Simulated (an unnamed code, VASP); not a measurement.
## Au: VASP beside the unnamed code

Contents of INCAR:

```
SYSTEM = Au
PREC = Accurate
ENCUT = 520
EDIFF = 1E-6
ISMEAR = -1
SIGMA = 0.1
LREAL = .FALSE.
LASPH = .TRUE.
NELM = 100
ALGO = Normal
ISIF = 2
LWAVE = .FALSE.
LCHARG = .TRUE.
GGA = CA
LELF = .TRUE.
LVHAR = .TRUE.
NBANDS = 24
```

The input KPOINTS:

```
regular mesh
0
G
  11 11 15
  0 0 0
```

POSCAR

```
Au
1.0
    4.4853225763      0.0000000000      0.0000000000
   -2.2426612882      3.8844032952      0.0000000000
    0.0000000000      0.0000000000      2.6791187056
Au
3
Direct
    1.0000000000      1.0000000000      0.0000000000
    0.3333333333      0.6666666667      0.5000000000
    0.6666666667      0.3333333333      0.5000000000
```

Input for the unnamed code:

```yaml
crystal:
  lattice:
    - [4.4853225763, 0.0, 0.0]
    - [-2.2426612882, 3.8844032952, 0.0]
    - [0.0, 0.0, 2.6791187056]
  atoms:
    - { symbol: Au, position: [1.0, 1.0, 0.0] }
    - { symbol: Au, position: [0.3333333333, 0.6666666667, 0.5] }
    - { symbol: Au, position: [0.6666666667, 0.3333333333, 0.5] }
hamiltonian:
  xc: lda
  pseudopotentials:
    kind: paw
    paw:
      Au: "pseudopotentials/Au.paw"
basis:
  ecutwfc: 420
  fft_grid_basis: typed
kpoints:
  mp_grid: { grid: [11, 11, 15], shift: [0, 0, 0] }
magnetization:
  spin_polarized: false
scf:
  occupations: { method: fermi_dirac, width: 0.1 }
output:
  stress: true
  write_density: true
  write_potential: true
  elf: true
  volumetric_format: npy
```

Alike in both runs: task single point; functional LDA; k mesh 11 × 11 × 15; occupations fermi-dirac, width 0.1 eV; no spin polarisation.

|  | VASP | unnamed code |
| --- | --- | --- |
| version | VASP 6.6.1 | unnamed code |
| potentials or method | VASP PAW LDA potentials, release 64 (Au) | plane waves (420 eV) with PAW, scalar-relativistic |
| plane-wave cutoff (eV) | 520 | 420 |
| valence electrons in the cell | 33 | 57 |

```csv
,VASP,unnamed code,unnamed code less VASP
pressure (GPa),20.1,19.4,-0.66
"traceless stress, the component that is largest in VASP (GPa)",-0.71,-0.76,-0.053
```

The unnamed code warns that its potentials were made for another functional, while VASP's fit it. LDA's correlation is that of Perdew and Zunger in VASP and of Perdew and Wang (1992) in the unnamed code. VASP's potentials hold 33 valence electrons a cell and the unnamed code's 57, so a difference there can come from the potentials and not from the codes.

Neither program's run includes spin-orbit coupling.
